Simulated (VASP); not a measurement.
# InGaO (P6/mmm) in VASP: single point with PBE

Aim: the single point of InGaO with PBE.

All numbers are computed with VASP 6.6.1; they aren't measurements. Logs are shortened: lines on timing, memory, paths and dates and some standing lists are left out, and cuts for length are marked.

## (1) The cell of the first run

Symmetry: P6/mmm, No. 191, hexagonal system. Conventional cell: a = 4.784 Å, b = 4.784 Å, c = 8.745 Å, α = 90.00°, β = 90.00°, γ = 120.00°. Within 2.7 Å of In (site symmetry 6mm) lie 1 O at 2.06 Å. Ga (site symmetry -6m2) has 3 Ga at 2.76 Å and 6 In at 3.21 Å within 3.6 Å. O (site symmetry 6mm) has 1 O at 1.35 Å within 1.8 Å.

The cell was generated, and may not be a known phase.

## (2) Single point, PBE

Contents of INCAR:

```
SYSTEM = InGaO
PREC = Accurate
ENCUT = 1340
EDIFF = 1E-6
ISMEAR = 0
SIGMA = 0.15
LREAL = .False.
LASPH = .True.
NELM = 120
ALGO = Normal
ISIF = 2
LWAVE = .False.
LCHARG = .False.
GGA = PE
NBANDS = 41
GGA_COMPAT = .False.
```

Contents of KPOINTS:

```
regular mesh
0
Gamma
  3 3 2
  0 0 0
```

Contents of POSCAR:

```
InGaO
1.0
    4.7841550956      0.0000000000      0.0000000000
   -2.3920775478      4.1431998485      0.0000000000
    0.0000000000      0.0000000000      8.7448687912
In Ga O
2 2 2
Direct
    0.0000000000      0.0000000000      0.6869207688
    0.0000000000      0.0000000000      0.3130792312
    0.3333333333      0.6666666667      0.5000000000
    0.6666666667      0.3333333333      0.5000000000
    0.0000000000      0.0000000000      0.9226721666
    0.0000000000      0.0000000000      0.0773278334
```

Potentials or basis: VASP PAW PBE potentials, release 64 (In_d, Ga_d, O_h).

Launch:

```sh
$ cat potpaw_PBE.64/In_d/POTCAR potpaw_PBE.64/Ga_d/POTCAR potpaw_PBE.64/O_h/POTCAR > POTCAR
$ mpirun -np 1 vasp_std > vasp.out
```

OUTCAR:

```text
SYSTEM = InGaO
   PREC = Accurate
   ENCUT = 1340
   EDIFF = 1E-6
   ISMEAR = 0
   LREAL = .False.
   LASPH = .True.
   NELM = 120
   ISIF = 2
   GGA = PE

 ion  position               nearest neighbor table
   1  0.000  0.000  0.687-   5 2.06   4 3.21   3 3.21   4 3.21   3 3.21   4 3.21   3 3.21   2 3.27

   2  0.000  0.000  0.313-   6 2.06   4 3.21   3 3.21   4 3.21   3 3.21   4 3.21   3 3.21   1 3.27

   3  0.333  0.667  0.500-   4 2.76   4 2.76   4 2.76   1 3.21   2 3.21   2 3.21   1 3.21   2 3.21
                             1 3.21
   4  0.667  0.333  0.500-   3 2.76   3 2.76   3 2.76   1 3.21   2 3.21   1 3.21   2 3.21   1 3.21
                             2 3.21
   5  0.000  0.000  0.923-   6 1.35   1 2.06
   6  0.000  0.000  0.077-   5 1.35   2 2.06

  LATTYP: Found a hexagonal cell.
 ALAT       =     4.7841550956
 C/A-ratio  =     1.8278815416

  Lattice vectors:

 A1 = (   4.7841550956,   0.0000000000,   0.0000000000)
 A2 = (  -2.3920775478,   4.1431998485,   0.0000000000)
 A3 = (   0.0000000000,   0.0000000000,   8.7448687912)

Analysis of symmetry for initial positions (statically):
=====================================================================
 Subroutine PRICEL returns:
 Original cell was already a primitive cell.

 Routine SETGRP: Setting up the symmetry group for a
 hexagonal supercell.

 Subroutine GETGRP returns: Found 24 space group operations
 (whereof 24 operations were pure point group operations)
 out of a pool of 24 trial point group operations.

The static configuration has the point symmetry D_6h.

Analysis of symmetry for dynamics (positions and initial velocities):
=====================================================================
 Subroutine PRICEL returns:
 Original cell was already a primitive cell.

 Routine SETGRP: Setting up the symmetry group for a
 hexagonal supercell.

 Subroutine GETGRP returns: Found 24 space group operations
 (whereof 24 operations were pure point group operations)
 out of a pool of 24 trial point group operations.

The dynamic configuration has the point symmetry D_6h.

 Subroutine INISYM returns: Found 24 space group operations
 (whereof 24 operations are pure point group operations),
 and found     1 'primitive' translations

----------------------------------------------------------------------------------------

                                     Primitive cell

  volume of cell :     173.3383

  direct lattice vectors                    reciprocal lattice vectors
     4.784155096  0.000000000  0.000000000     0.209023324  0.120679672  0.000000000
    -2.392077548  4.143199849  0.000000000     0.000000000  0.241359345  0.000000000
     0.000000000  0.000000000  8.744868791     0.000000000  0.000000000  0.114352773

  length of vectors
     4.784155096  4.784155096  8.744868791     0.241359345  0.241359345  0.114352773

  position of ions in fractional coordinates (direct lattice)
     0.000000000  0.000000000  0.686920769
     0.000000000  0.000000000  0.313079231
     0.333333333  0.666666667  0.500000000
     0.666666667  0.333333333  0.500000000
     0.000000000  0.000000000  0.922672167
     0.000000000  0.000000000  0.077327833

  ion indices of the primitive-cell ions
   primitive index   ion index
                 1           1
                 2           2
                 3           3
                 4           4
                 5           5
                 6           6

----------------------------------------------------------------------------------------

 KPOINTS: regular mesh

Automatic generation of k-mesh.
 Grid dimensions read from file:
 generate k-points for:    3    3    2

 Generating k-lattice:

  Cartesian coordinates                     Fractional coordinates (reciprocal lattice)
     0.069674441  0.040226557  0.000000000     0.333333333  0.000000000  0.000000000
     0.000000000  0.080453115  0.000000000     0.000000000  0.333333333  0.000000000
     0.000000000  0.000000000  0.057176387     0.000000000  0.000000000  0.500000000

  Length of vectors
     0.080453115  0.080453115  0.057176387

  Shift w.r.t. Gamma in fractional coordinates (k-lattice)
     0.000000000  0.000000000  0.000000000

 Subroutine IBZKPT returns following result:
 ===========================================

 Found      6 irreducible k-points:

 Following reciprocal coordinates:
            Coordinates               Weight
  0.000000  0.000000  0.000000      1.000000
  0.333333 -0.000000  0.000000      6.000000
  0.333333  0.333333  0.000000      2.000000
  0.000000  0.000000  0.500000      1.000000
  0.333333 -0.000000  0.500000      6.000000
  0.333333  0.333333  0.500000      2.000000
   k-points           NKPTS =      6   k-points in BZ     NKDIM =      6   number of bands    NBANDS=     41
   number of dos      NEDOS =    301   number of ions     NIONS =      6
   total plane-waves  NPLWV = 388800
   dimension x,y,z NGX =    60 NGY =   60 NGZ =  108
   dimension x,y,z NGXF=   120 NGYF=  120 NGZF=  216
   ions per type =               2   2   2
   NGX,Y,Z   is equivalent  to a cutoff of  20.85, 20.85, 20.53 a.u.
   NGXF,Y,Z  is equivalent  to a cutoff of  41.70, 41.70, 41.06 a.u.
 SYSTEM =  InGaO
   PREC   = accura    normal or accurate (medium, high low for compatibility)
   ISTART =      0    job   : 0-new  1-cont  2-samecut
   ICHARG =      2    charge: 1-file 2-atom 10-const
   ISPIN  =      1    spin polarized calculation?
   LNONCOLLINEAR =      F non collinear calculations
   LSORBIT =      F    spin-orbit coupling
   LASPH  =      T    aspherical Exc in radial PAW
   ENCUT  = 1340.0 eV  98.49 Ry    9.92 a.u.  14.28 14.28 26.10*2*pi/ulx,y,z
   NELM   =    120;   NELMIN=  2; NELMDL= -5     # of ELM steps
   EDIFF  = 0.1E-05   stopping-criterion for ELM
   LREAL  =      F    real-space projection
   EDIFFG = 0.1E-04   stopping-criterion for IOM
   NSW    =      0    number of steps for IOM
   IBRION =     -1    ionic relax: 0-MD 1-quasi-New 2-CG
   NFREE  =      0    steps in history (QN), initial steepest desc. (CG)
   ISIF   =      2    stress and relaxation
   ISYM   =      2    0-nonsym 1-usesym 2-fastsym
   POTIM  = 0.5000    time-step for ionic-motion
   TEBEG  =    0.0;   TEEND  =   0.0 temperature during run
   PSTRESS=    0.0 pullay stress
   NELECT =      64.0000    total number of electrons
   NUPDOWN=      -1.0000    fix difference up-down
   EMIN   =  10.00;   EMAX   =-10.00  energy-range for DOS
   EFERMI =   0.00;   METHOD = LEGACY
   ISMEAR =     0;   SIGMA  =   0.15  broadening in eV -4-tet -1-fermi 0-gaus
   EFERMI_NEDOS =   21; number of points for ismear=-14 and -15
   IALGO  =     38    algorithm
   IMIX   =      4    mixing-type and parameters
     AMIX     =   0.40;   BMIX     =  1.00
     AMIX_MAG =   1.60;   BMIX_MAG =  1.00
  volume/ion in A,a.u.               =      28.89       194.96
  Fermi-wavevector in a.u.,A,eV,Ry     =   1.174456  2.219400 18.767148  1.379346
  Thomas-Fermi vector in A             =   2.310853
   LORBIT       =      0    0 simple, 1 ext, 2 COOP (PROOUT), +10 PAW based schemes
   GGA     = PE    functional components
   LHFCALC =     F    Hartree Fock is set to
   AEXX    =    0.0000 exact exchange contribution
   IVDW    =     0    specifies the selected vdW correction
   LEPSILON=     F    determine dielectric tensor
   LRPA    =     F    only Hartree local field effects (RPA)
 non-spin polarized calculation
 Gauss-broadening in eV      SIGMA  =   0.15
  energy-cutoff  :     1340.00
  volume of cell :      173.34
 maximum number of plane-waves:     19408
 NGX is ok and might be reduce to    60
   NGX = 29   NGY = 29   NGZ = 53

 number of electron      64.0000004 magnetization

 Free energy of the ion-electron system (eV)
  ---------------------------------------------------
  ext. energy  EPLUGINS =         0.00000000
  ---------------------------------------------------
  free energy    TOTEN  =       -20.08474529 eV

  energy without entropy =      -20.04540731  energy(sigma->0) =      -20.06507630

 E-fermi :   1.7643     XC(G=0):  -7.7460

 val. band max:        1.5629559456   @ k =   0.3333  -0.0000   0.5000
 cond. band min:       1.8375270214   @ k =   0.0000   0.0000   0.0000
 fundamental gap:      0.2745710758
 Fermi energy:         1.7642722747

 k-point     1 :       0.0000    0.0000    0.0000
  band No.  band energies     occupation
      1     -21.0380      2.00000
      2     -14.2198      2.00000
      3     -13.0410      2.00000
      4     -13.0026      2.00000
      5     -13.0026      2.00000
      6     -12.9655      2.00000
[... 33 lines left out ...]
     40       6.4390      0.00000
     41       7.5377      0.00000

 k-point     2 :       0.3333   -0.0000    0.0000
  band No.  band energies     occupation
      1     -21.0362      2.00000
      2     -14.2178      2.00000
      3     -13.0621      2.00000
      4     -13.0440      2.00000
      5     -13.0062      2.00000
      6     -12.9982      2.00000
[... 33 lines left out ...]
     40       6.7710      0.00000
     41       8.4796      0.00000

 k-point     3 :       0.3333    0.3333    0.0000
  band No.  band energies     occupation
      1     -21.0352      2.00000
      2     -14.2168      2.00000
      3     -13.0936      2.00000
      4     -13.0118      2.00000
      5     -13.0118      2.00000
      6     -12.9941      2.00000
[... 33 lines left out ...]
     40       6.8820      0.00000
     41       8.6419      0.00000

 k-point     4 :       0.0000    0.0000    0.5000
  band No.  band energies     occupation
      1     -21.0375      2.00000
      2     -14.2821      2.00000
      3     -13.0208      2.00000
      4     -13.0026      2.00000
      5     -13.0026      2.00000
      6     -12.9655      2.00000
[... 33 lines left out ...]
     40       6.2655      0.00000
     41       6.4300      0.00000

 k-point     5 :       0.3333   -0.0000    0.5000
  band No.  band energies     occupation
      1     -21.0357      2.00000
      2     -14.2797      2.00000
      3     -13.0620      2.00000
      4     -13.0440      2.00000
      5     -13.0001      2.00000
      6     -12.9983      2.00000
[... 33 lines left out ...]
     40       6.9625      0.00000
     41       8.8396      0.00000

 k-point     6 :       0.3333    0.3333    0.5000
  band No.  band energies     occupation
      1     -21.0348      2.00000
      2     -14.2786      2.00000
      3     -13.0901      2.00000
      4     -13.0118      2.00000
      5     -13.0118      2.00000
      6     -13.0004      2.00000
[... 33 lines left out ...]
     40       8.1907      0.00000
     41       8.1907      0.00000

------------------------ aborting loop because EDIFF is reached ----------------------------------------

  FORCE on cell =-STRESS in cart. coord.  units (eV):
  Direction    XX          YY          ZZ          XY          YZ          ZX
  --------------------------------------------------------------------------------------
  -------------------------------------------------------------------------------------
  Total        0.4228212      0.4228212      0.4976781      0.0000000      0.0000000     -0.0000000
  in kB        3.9081653      3.9081653      4.6000725      0.0000000      0.0000000     -0.0000000
  external PRESSURE =       4.1388010 kB  Pullay stress =       0.0000000 kB

 VOLUME and BASIS-vectors are now :
 -----------------------------------------------------------------------------
  energy-cutoff  :     1340.00
  volume of cell :      173.34
      direct lattice vectors                 reciprocal lattice vectors
     4.784155096  0.000000000  0.000000000     0.209023324  0.120679672  0.000000000
    -2.392077548  4.143199849  0.000000000     0.000000000  0.241359345  0.000000000
     0.000000000  0.000000000  8.744868791     0.000000000  0.000000000  0.114352773

 POSITION                                       TOTAL-FORCE (eV/Angst)
 -----------------------------------------------------------------------------------
      0.00000      0.00000      6.00703        -0.000000      0.000000     -0.030816
      0.00000      0.00000      2.73784        -0.000000      0.000000      0.030816
     -0.00000      2.76213      4.37243         0.000000     -0.000000     -0.000000
      2.39208      1.38107      4.37243        -0.000000      0.000000      0.000000
      0.00000      0.00000      8.06865         0.000000     -0.000000      0.065682
      0.00000      0.00000      0.67622         0.000000     -0.000000     -0.065682
 -----------------------------------------------------------------------------------
    total drift:                                0.000000     -0.000000      0.000000

  FREE ENERGIE OF THE ION-ELECTRON SYSTEM (eV)
  ---------------------------------------------------
  free  energy   TOTEN  =       -20.0847452912 eV

  energy  without entropy=      -20.0454073121  energy(sigma->0) =      -20.06507630
```

It took 5.1 min on 1 thread of Intel Xeon Platinum 8259CL at 2.50GHz (Skylake/Cascade Lake), shared host; peak memory 0.82 GiB.

What came out:

| Property | Result |
| --- | --- |
| Free energy | -20.0847 eV |
| Pressure | 0.4 GPa |
| Largest force | 0.066 eV/Å |
| Band gap on the k mesh | zero (bands 32 and 33 overlap by 0.72 eV) |

Forces in eV/Å, atoms in the order of the input:
```
In   0.000  0.000 -0.031
In   0.000  0.000  0.031
Ga   0.000  0.000  0.000
Ga   0.000  0.000  0.000
O    0.000  0.000  0.066
O    0.000  0.000 -0.066
```

Caveat: the k points lie up to 0.51 Å⁻¹ apart, too coarse for converged energies and pressures of a metal; spin-orbit coupling is left out, which moves the levels of the heavy elements.

The gap in the log of VASP goes by the Fermi energy; the results here count the filled bands.